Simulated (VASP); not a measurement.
Si18N23 (a cell with a defect): single point with PBEsol

System: Si18N23 (a cell with a defect).

```
Si N
1.0
     7.62472    0.00000    0.00000
    -3.81236    6.60320    0.00000
     0.00000    0.00000    8.73130
Si N
18 23
Cartesian
  -1.5958 5.0934 0.6947
  -1.6894 4.9247 3.6387
  -1.5959 5.0925 6.5815
  0.2495 2.6812 0.7250
  0.2649 2.6738 3.6389
  0.2496 2.6808 6.5528
  1.3266 5.4710 0.7350
  0.6368 5.8985 3.6388
  1.3260 5.4705 6.5417
  5.5130 1.5226 2.1815
  5.5128 1.5229 5.0959
  5.4422 1.5284 8.0039
  3.7250 3.7723 1.8680
  3.7224 3.7746 5.4043
  3.5647 3.9311 8.0023
  2.4477 1.1309 2.1576
  2.4474 1.1305 5.1196
  2.4537 1.1699 8.0038
  -0.0245 4.3952 0.7608
  -0.0651 4.3691 3.6395
  -0.0245 4.3947 6.5170
  3.8519 2.1640 2.2322
  3.8515 2.1643 5.0485
  3.8404 2.2298 8.0044
  2.4463 0.2059 0.7209
  2.6619 0.0969 3.6385
  2.4462 0.2051 6.5558
  6.2833 1.9835 0.7283
  6.2921 2.0094 3.6388
  6.2832 1.9839 6.5494
  2.7147 4.4062 0.7076
  2.7105 4.4008 6.5668
  1.4010 6.4093 2.2026
  1.4011 6.4099 5.0744
  1.3985 6.4019 8.0039
  -2.5221 4.6702 2.1684
  -2.5230 4.6724 5.1078
  -2.4841 4.6570 8.0033
  1.0876 2.1837 2.2013
  1.0868 2.1822 5.0759
  1.0609 2.1962 8.0042
```

```yaml
Program: VASP 6.6.1
Task: single point
Functional: PBEsol
Potentials_or_basis: VASP PAW PBE potentials, release 64 (Si, N)
Cutoff: 520 eV
k_mesh: 1 × 1 × 1, shifted
Occupations: fermi-dirac, width 0.05 eV
Spin: no spin polarisation
Dipole_correction: no
Charge: 3
Further_INCAR_settings: LREAL = Auto; ALGO = Normal; EDIFF = 1e-06; NBANDS = 120; ISYM = 0; NELECT = 184.0
```

```yaml
Largest_force: 0.199 eV/Å
```

Forces on the atoms (eV/Å):
```
Si   0.038  0.129  0.027
Si   0.066  0.167 -0.024
Si   0.044  0.142 -0.023
Si   0.116  0.027 -0.017
Si   0.105  0.048 -0.008
Si   0.116  0.030 -0.001
Si  -0.008 -0.027 -0.013
Si  -0.044  0.026 -0.008
Si  -0.011 -0.015  0.018
Si  -0.026 -0.127  0.011
Si  -0.027 -0.111  0.001
Si  -0.051 -0.139  0.015
Si  -0.103  0.035 -0.022
Si  -0.076  0.013  0.024
Si  -0.106  0.004  0.014
Si   0.018 -0.035 -0.009
Si   0.021 -0.031  0.012
Si   0.034 -0.028  0.002
N   -0.015  0.025 -0.020
N    0.008 -0.059 -0.002
N   -0.028  0.027  0.012
N    0.005 -0.062  0.029
N    0.014 -0.057 -0.050
N    0.025 -0.046  0.005
N   -0.038 -0.137 -0.006
N    0.007 -0.199 -0.002
N   -0.036 -0.132  0.010
N   -0.089 -0.016  0.011
N   -0.090 -0.007 -0.001
N   -0.086 -0.017 -0.030
N   -0.013 -0.018 -0.038
N   -0.001  0.023  0.042
N    0.048  0.135 -0.021
N    0.049  0.121  0.032
N    0.038  0.155 -0.006
N    0.077  0.048 -0.037
N    0.048  0.025  0.047
N    0.083  0.003  0.007
N   -0.042  0.027  0.006
N   -0.040  0.031  0.002
N   -0.031  0.019  0.012
```

Levels at points of the mesh, in eV from the Fermi level:
```tsv
k point	band 89	band 90	band 91	band 92	band 93	band 94	band 95	band 96
(0.25, 0.25, 0.25)	-1.37	-1.14	-1.02	-0.80	0.79	2.74	3.62	3.95
```

Run time: 20 min on 1 thread of Intel Xeon 8481C (shared host), peak memory 0.63 GiB.

Caveat: the cell carries a net charge on a neutralising background, which shifts energy and pressure; the cell is charged against a uniform background, so pressure and absolute levels hang on convention; the PAW data sets were made with another functional, which shifts forces and pressure a little.
